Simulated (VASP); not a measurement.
# LiCuAuO2 in VASP: further runs

Runs on LiCuAuO2. Level: PBE. Tasks: single point.

Everything below comes from runs of VASP 6.6.1. Logs are shortened: lines on timing, memory, paths and dates and some standing lists are left out, and cuts for length are marked.

## Step 1: The cell of the first run

Symmetry: R3m, No. 160, trigonal system. Conventional cell: a = 3.274 Å, b = 3.274 Å, c = 19.256 Å, α = 90.00°, β = 90.00°, γ = 120.00°. Au (site symmetry 3m) has 2 O at 2.07 to 2.10 Å and 3 Li at 2.68 Å within 2.7 Å. Within 2.7 Å of Cu (site symmetry 3m) lie 6 O at 2.01 to 2.46 Å and 3 Li at 2.59 Å. Within 2.5 Å of O (site symmetry 3m) lie 3 Li at 1.90 Å and 1 Au at 2.10 Å and 3 Cu at 2.46 Å. Within 2.7 Å of O (site symmetry 3m) lie 3 Cu at 2.01 Å and 1 Au at 2.07 Å and 1 Li at 2.44 Å. Within 2.7 Å of Li (site symmetry 3m) lie 4 O at 1.90 to 2.44 Å and 3 Cu at 2.59 Å and 3 Au at 2.68 Å.

## Step 2: Single point, PBE

INCAR

```
SYSTEM = LiCuAuO2
PREC = Accurate ; ENCUT = 880
EDIFF = 1E-6 ; ISMEAR = -1
SIGMA = 0.05 ; LREAL = .False.
LASPH = .True. ; NELM = 120
ALGO = Normal ; ISIF = 2
LWAVE = .False. ; LCHARG = .False.
GGA = PE ; NBANDS = 34
GGA_COMPAT = .False.
```

KPOINTS

```
Automatic mesh
0
Gamma
  8 8 8
  0 0 0
```

POSCAR

```
LiCuAuO2
1.0
    1.6371994655      0.9452375521      6.4188160000
   -1.6371994655      0.9452375521      6.4188160000
    0.0000000000     -1.8904751042      6.4188160000
Au Cu O Li
1 1 2 1
Direct
    0.9917940000      0.9917940000      0.9917940000
    0.5158030000      0.5158030000      0.5158030000
    0.1009220000      0.1009220000      0.1009220000
    0.8842220000      0.8842220000      0.8842220000
    0.7572590000      0.7572590000      0.7572590000
```

Potentials or basis: VASP PAW PBE potentials, release 64 (Au_sv_GW, Cu_sv_GW, O, Li_sv).

Started as:

```sh
cat potpaw_PBE.64/Au_sv_GW/POTCAR potpaw_PBE.64/Cu_sv_GW/POTCAR potpaw_PBE.64/O/POTCAR potpaw_PBE.64/Li_sv/POTCAR > POTCAR
mpirun -np 1 vasp_std > vasp.out
```

OUTCAR:

```text
SYSTEM = LiCuAuO2
   PREC = Accurate
   ENCUT = 880
   EDIFF = 1E-6
   ISMEAR = -1
   LREAL = .False.
   LASPH = .True.
   NELM = 120
   ISIF = 2
   GGA = PE

 ion  position               nearest neighbor table
   1  0.992  0.992  0.992-   4 2.07   3 2.10   5 2.68   5 2.68   5 2.68
   2  0.516  0.516  0.516-   4 2.01   4 2.01   4 2.01   5 2.59   5 2.59   5 2.59
   3  0.101  0.101  0.101-   5 1.90   5 1.90   5 1.90   1 2.10
   4  0.884  0.884  0.884-   2 2.01   2 2.01   2 2.01   1 2.07
   5  0.757  0.757  0.757-   3 1.90   3 1.90   3 1.90   2 2.59   2 2.59   2 2.59   1 2.68   1 2.68
                             1 2.68

  LATTYP: Found a trigonal (rhomboedric) cell.
 ALAT       =     6.6914195027
 COS(alpha) =     0.8802717407

  Lattice vectors:

 A1 = (   1.6371994655,   0.9452375521,   6.4188160000)
 A2 = (  -1.6371994655,   0.9452375521,   6.4188160000)
 A3 = (   0.0000000000,  -1.8904751042,   6.4188160000)

Analysis of symmetry for initial positions (statically):
=====================================================================
 Subroutine PRICEL returns:
 Original cell was already a primitive cell.

 Routine SETGRP: Setting up the symmetry group for a
 trigonal (rhombohedral) supercell.

 Subroutine GETGRP returns: Found  6 space group operations
 (whereof  6 operations were pure point group operations)
 out of a pool of 12 trial point group operations.

The static configuration has the point symmetry C_3v.

Analysis of symmetry for dynamics (positions and initial velocities):
=====================================================================
 Subroutine PRICEL returns:
 Original cell was already a primitive cell.

 Routine SETGRP: Setting up the symmetry group for a
 trigonal (rhombohedral) supercell.

 Subroutine GETGRP returns: Found  6 space group operations
 (whereof  6 operations were pure point group operations)
 out of a pool of 12 trial point group operations.

The dynamic configuration has the point symmetry C_3v.

 Subroutine INISYM returns: Found  6 space group operations
 (whereof  6 operations are pure point group operations),
 and found     1 'primitive' translations

----------------------------------------------------------------------------------------

                                     Primitive cell

  volume of cell :      59.6003

  direct lattice vectors                    reciprocal lattice vectors
     1.637199465  0.945237552  6.418816000     0.305399562  0.176322519  0.051930657
    -1.637199465  0.945237552  6.418816000    -0.305399562  0.176322519  0.051930657
     0.000000000 -1.890475104  6.418816000     0.000000000 -0.352645039  0.051930657

  length of vectors
     6.691419503  6.691419503  6.691419503     0.356448196  0.356448196  0.356448196

  position of ions in fractional coordinates (direct lattice)
     0.991794000  0.991794000  0.991794000
     0.515803000  0.515803000  0.515803000
     0.100922000  0.100922000  0.100922000
     0.884222000  0.884222000  0.884222000
     0.757259000  0.757259000  0.757259000

  ion indices of the primitive-cell ions
   primitive index   ion index
                 1           1
                 2           2
                 3           3
                 4           4
                 5           5

----------------------------------------------------------------------------------------

 KPOINTS: Automatic mesh

Automatic generation of k-mesh.
 Grid dimensions read from file:
 generate k-points for:    8    8    8

 Generating k-lattice:

  Cartesian coordinates                     Fractional coordinates (reciprocal lattice)
     0.038174945  0.022040315  0.006491332     0.125000000  0.000000000  0.000000000
    -0.038174945  0.022040315  0.006491332     0.000000000  0.125000000  0.000000000
     0.000000000 -0.044080630  0.006491332     0.000000000  0.000000000  0.125000000

  Length of vectors
     0.044556025  0.044556025  0.044556025

  Shift w.r.t. Gamma in fractional coordinates (k-lattice)
     0.000000000  0.000000000  0.000000000

 Subroutine IBZKPT returns following result:
 ===========================================

 Found     65 irreducible k-points:

 Following reciprocal coordinates:
            Coordinates               Weight
  0.000000  0.000000  0.000000      1.000000
  0.125000 -0.000000  0.000000      6.000000
  0.250000 -0.000000  0.000000      6.000000
  0.375000 -0.000000  0.000000      6.000000
  0.500000 -0.000000  0.000000      3.000000
  0.125000  0.125000  0.000000      6.000000
[... 16 lines left out ...]
  0.250000  0.125000  0.125000      6.000000
  0.375000  0.125000  0.125000      6.000000
 [... further k-points ...]
   k-points           NKPTS =     65   k-points in BZ     NKDIM =     65   number of bands    NBANDS=     34
   number of dos      NEDOS =    301   number of ions     NIONS =      5
   total plane-waves  NPLWV = 343000
   dimension x,y,z NGX =    70 NGY =   70 NGZ =   70
   dimension x,y,z NGXF=   140 NGYF=  140 NGZF=  140
   ions per type =               1   1   2   1
   NGX,Y,Z   is equivalent  to a cutoff of  17.39, 17.39, 17.39 a.u.
   NGXF,Y,Z  is equivalent  to a cutoff of  34.78, 34.78, 34.78 a.u.
 SYSTEM =  LiCuAuO2
   PREC   = accura    normal or accurate (medium, high low for compatibility)
   ISTART =      0    job   : 0-new  1-cont  2-samecut
   ICHARG =      2    charge: 1-file 2-atom 10-const
   ISPIN  =      1    spin polarized calculation?
   LNONCOLLINEAR =      F non collinear calculations
   LSORBIT =      F    spin-orbit coupling
   LASPH  =      T    aspherical Exc in radial PAW
   ENCUT  =  880.0 eV  64.68 Ry    8.04 a.u.  16.19 16.19 16.19*2*pi/ulx,y,z
   NELM   =    120;   NELMIN=  2; NELMDL= -5     # of ELM steps
   EDIFF  = 0.1E-05   stopping-criterion for ELM
   LREAL  =      F    real-space projection
   EDIFFG = 0.1E-04   stopping-criterion for IOM
   NSW    =      0    number of steps for IOM
   IBRION =     -1    ionic relax: 0-MD 1-quasi-New 2-CG
   NFREE  =      0    steps in history (QN), initial steepest desc. (CG)
   ISIF   =      2    stress and relaxation
   ISYM   =      2    0-nonsym 1-usesym 2-fastsym
   POTIM  = 0.5000    time-step for ionic-motion
   TEBEG  =    0.0;   TEEND  =   0.0 temperature during run
   PSTRESS=    0.0 pullay stress
   NELECT =      53.0000    total number of electrons
   NUPDOWN=      -1.0000    fix difference up-down
   EMIN   =  10.00;   EMAX   =-10.00  energy-range for DOS
   EFERMI =   0.00;   METHOD = LEGACY
   ISMEAR =    -1;   SIGMA  =   0.05  broadening in eV -4-tet -1-fermi 0-gaus
   EFERMI_NEDOS =   21; number of points for ismear=-14 and -15
   IALGO  =     38    algorithm
   IMIX   =      4    mixing-type and parameters
     AMIX     =   0.40;   BMIX     =  1.00
     AMIX_MAG =   1.60;   BMIX_MAG =  1.00
  volume/ion in A,a.u.               =      11.92        80.44
  Fermi-wavevector in a.u.,A,eV,Ry     =   1.574287  2.974971 33.720396  2.478379
  Thomas-Fermi vector in A             =   2.675444
   LORBIT       =      0    0 simple, 1 ext, 2 COOP (PROOUT), +10 PAW based schemes
   GGA     = PE    functional components
   LHFCALC =     F    Hartree Fock is set to
   AEXX    =    0.0000 exact exchange contribution
   IVDW    =     0    specifies the selected vdW correction
   LEPSILON=     F    determine dielectric tensor
   LRPA    =     F    only Hartree local field effects (RPA)
 non-spin polarized calculation
  energy-cutoff  :      880.00
  volume of cell :       59.60
 maximum number of plane-waves:      3552
 NGX is ok and might be reduce to    70

 number of electron      53.0000001 magnetization

 Free energy of the ion-electron system (eV)
  ---------------------------------------------------
  ext. energy  EPLUGINS =         0.00000000
  ---------------------------------------------------
  free energy    TOTEN  =       -21.68656160 eV

  energy without entropy =      -21.65359713  energy(sigma->0) =      -21.67007937

 E-fermi :   4.2426     XC(G=0): -11.3097

 val. band max:        4.2291675701   @ k =  -0.3750  -0.3750   0.2500
 cond. band min:       4.2443846849   @ k =   0.5000   0.5000   0.3750
 fundamental gap:      0.0152171148
 Fermi energy:         4.2425760962

 k-point     1 :       0.0000    0.0000    0.0000
  band No.  band energies     occupation
      1    -107.5931      2.00000
      2    -100.6436      2.00000
      3     -65.0582      2.00000
      4     -65.0582      2.00000
      5     -64.8163      2.00000
      6     -52.2479      2.00000
[... 26 lines left out ...]
     33      16.1154      0.00000
     34      18.3792      0.00000

 k-point     2 :       0.1250   -0.0000    0.0000
  band No.  band energies     occupation
      1    -107.5931      2.00000
      2    -100.6435      2.00000
      3     -65.0587      2.00000
      4     -65.0584      2.00000
      5     -64.8163      2.00000
      6     -52.2474      2.00000
[... 26 lines left out ...]
     33      16.4179      0.00000
     34      16.9244      0.00000

 k-point     3 :       0.2500   -0.0000    0.0000
  band No.  band energies     occupation
      1    -107.5931      2.00000
      2    -100.6432      2.00000
      3     -65.0601      2.00000
      4     -65.0587      2.00000
      5     -64.8162      2.00000
      6     -52.2462      2.00000
[... 26 lines left out ...]
     33      15.5754      0.00000
     34      17.1368      0.00000

 k-point     4 :       0.3750   -0.0000    0.0000
  band No.  band energies     occupation
      1    -107.5930      2.00000
      2    -100.6428      2.00000
      3     -65.0614      2.00000
      4     -65.0590      2.00000
      5     -64.8160      2.00000
      6     -52.2450      2.00000
[... 26 lines left out ...]
     33      15.5044      0.00000
     34      15.6828      0.00000

 k-point     5 :       0.5000   -0.0000    0.0000
  band No.  band energies     occupation
      1    -107.5930      2.00000
      2    -100.6427      2.00000
      3     -65.0620      2.00000
      4     -65.0592      2.00000
      5     -64.8160      2.00000
      6     -52.2445      2.00000
[... 621 lines left out ...]
 k-point    22 :       0.1250    0.1250    0.1250
  band No.  band energies     occupation
      1    -107.5932      2.00000
      2    -100.6436      2.00000
      3     -65.0582      2.00000
      4     -65.0582      2.00000
      5     -64.8164      2.00000
      6     -52.2479      2.00000
[... 26 lines left out ...]
     33      16.1462      0.00000
     34      18.5646      0.00000

 k-point    23 :       0.2500    0.1250    0.1250
  band No.  band energies     occupation
      1    -107.5931      2.00000
      2    -100.6435      2.00000
      3     -65.0587      2.00000
      4     -65.0584      2.00000
      5     -64.8163      2.00000
      6     -52.2474      2.00000
[... 26 lines left out ...]
     33      16.4452      0.00000
     34      17.1171      0.00000

 k-point    24 :       0.3750    0.1250    0.1250
  band No.  band energies     occupation
      1    -107.5930      2.00000
      2    -100.6432      2.00000
      3     -65.0601      2.00000
      4     -65.0587      2.00000
      5     -64.8162      2.00000
      6     -52.2462      2.00000
[... 26 lines left out ...]
     33      15.4433      0.00000
     34      16.6853      0.00000

 [... further k-points ...]
[... 5 lines left out ...]
  --------------------------------------------------------------------------------------
  -------------------------------------------------------------------------------------
  Total       -0.2745838     -0.2745838     -0.9746185      0.0000000      0.0000000      0.0000000
  in kB       -7.3813651     -7.3813651    -26.1997096      0.0000000      0.0000000      0.0000000
  external PRESSURE =     -13.6541466 kB  Pullay stress =       0.0000000 kB

 VOLUME and BASIS-vectors are now :
 -----------------------------------------------------------------------------
  energy-cutoff  :      880.00
  volume of cell :       59.60
      direct lattice vectors                 reciprocal lattice vectors
     1.637199465  0.945237552  6.418816000     0.305399562  0.176322519  0.051930657
    -1.637199465  0.945237552  6.418816000    -0.305399562  0.176322519  0.051930657
     0.000000000 -1.890475104  6.418816000     0.000000000 -0.352645039  0.051930657

 POSITION                                       TOTAL-FORCE (eV/Angst)
 -----------------------------------------------------------------------------------
      0.00000      0.00000     19.09843         0.000000      0.000000      0.004937
      0.00000      0.00000      9.93253         0.000000      0.000000      0.272229
      0.00000      0.00000      1.94340         0.000000     -0.000000     -0.293298
      0.00000      0.00000     17.02697         0.000000      0.000000     -0.027769
      0.00000      0.00000     14.58212         0.000000      0.000000      0.043902
 -----------------------------------------------------------------------------------
    total drift:                               -0.000000     -0.000000     -0.001872

  FREE ENERGIE OF THE ION-ELECTRON SYSTEM (eV)
  ---------------------------------------------------
  free  energy   TOTEN  =       -21.6865615971 eV

  energy  without entropy=      -21.6535971334  energy(sigma->0) =      -21.67007937
```

Wall time 29 min (1 thread of Intel Xeon Platinum 8259CL at 2.50GHz (Skylake/Cascade Lake), shared host); peak memory 0.98 GiB.

Results:

- Free energy: -21.6866 eV
- Pressure: -1.4 GPa
- Largest force: 0.293 eV/Å
- Band gap on the k mesh: zero (an odd number of electrons rules out a gap without spin polarisation)

Forces on the atoms (eV/Å):
```
Au   0.000  0.000  0.005
Cu   0.000  0.000  0.272
O    0.000  0.000 -0.293
O    0.000  0.000 -0.028
Li   0.000  0.000  0.044
```

Caveat: spin-orbit coupling is left out, which moves the levels of the heavy elements. With open d or f shells a metallic result of PBE can be an artefact of self-interaction; +U or a hybrid may open a gap.

## Step 3: Single point, PBE

INCAR

```
SYSTEM = LiCuAuO2
ALGO     = Normal         ! electronic algorithm
EDIFF    = 1E-6           ! SCF threshold, eV
ENCUT    = 520            ! plane-wave cutoff, eV
GGA      = PE             ! functional
ISIF     = 2              ! what is computed and relaxed
ISMEAR   = 0              ! smearing method
LASPH    = .True.         ! aspherical terms in the spheres
LCHARG   = .False.        ! write CHGCAR
LREAL    = .False.        ! projectors in reciprocal space
LWAVE    = .False.        ! write WAVECAR
NBANDS   = 26             ! bands
NELM     = 60             ! most SCF steps
PREC     = Accurate       ! precision mode
SIGMA    = 0.05           ! smearing width, eV
```

KPOINTS

```
k-points
0
Gamma
  8 8 8
  0 0 0
```

POSCAR is that of step 2.

Potentials or basis: VASP PAW PBE potentials, release 64 (Au, Cu, O, Li_sv).

Started as:

```sh
cat potpaw_PBE.64/Au/POTCAR potpaw_PBE.64/Cu/POTCAR potpaw_PBE.64/O/POTCAR potpaw_PBE.64/Li_sv/POTCAR > POTCAR
mpirun -np 1 vasp_std > vasp.out
```

Wall time 4.4 min (1 thread of Intel Xeon 6975P-C (Granite Rapids), shared host); peak memory 0.41 GiB.

It converged, with:

```yaml
Free_energy: -22.2065 eV
Largest_force: 0.320 eV/Å
Band_gap_on_the_k_mesh: zero (an odd number of electrons rules out a gap without spin polarisation)
```

Forces on the atoms (eV/Å):
```
Au   0.000  0.000 -0.003
Cu   0.000  0.000  0.264
O    0.000  0.000 -0.320
O    0.000  0.000  0.029
Li   0.000  0.000  0.031
```

Levels at points of the mesh, in eV from the Fermi level:
| k point | band 17 | band 18 | band 19 | band 20 | band 21 | band 22 |
| --- | --- | --- | --- | --- | --- | --- |
| (0.00, 0.00, 0.00) | -1.12 | 0.52 | 0.52 | 0.98 | 4.80 | 6.11 |
| (0.50, 0.00, 0.00) | -0.77 | -0.31 | -0.12 | 2.27 | 4.31 | 6.29 |
| (0.50, 0.50, 0.00) | -1.11 | -0.02 | 0.07 | 2.48 | 4.72 | 7.01 |
| (0.50, 0.50, 0.50) | -0.98 | 0.30 | 0.30 | 2.89 | 3.26 | 7.31 |

Caveat: the cutoff is under 1.25 times the usual one of these potentials, so pressure, stress and relaxed cells hold a basis-set (Pulay) error; spin-orbit coupling is left out, which moves the levels of the heavy elements. With open d or f shells a metallic result of PBE can be an artefact of self-interaction; +U or a hybrid may open a gap.

(Part 1 of 2 ends here.)
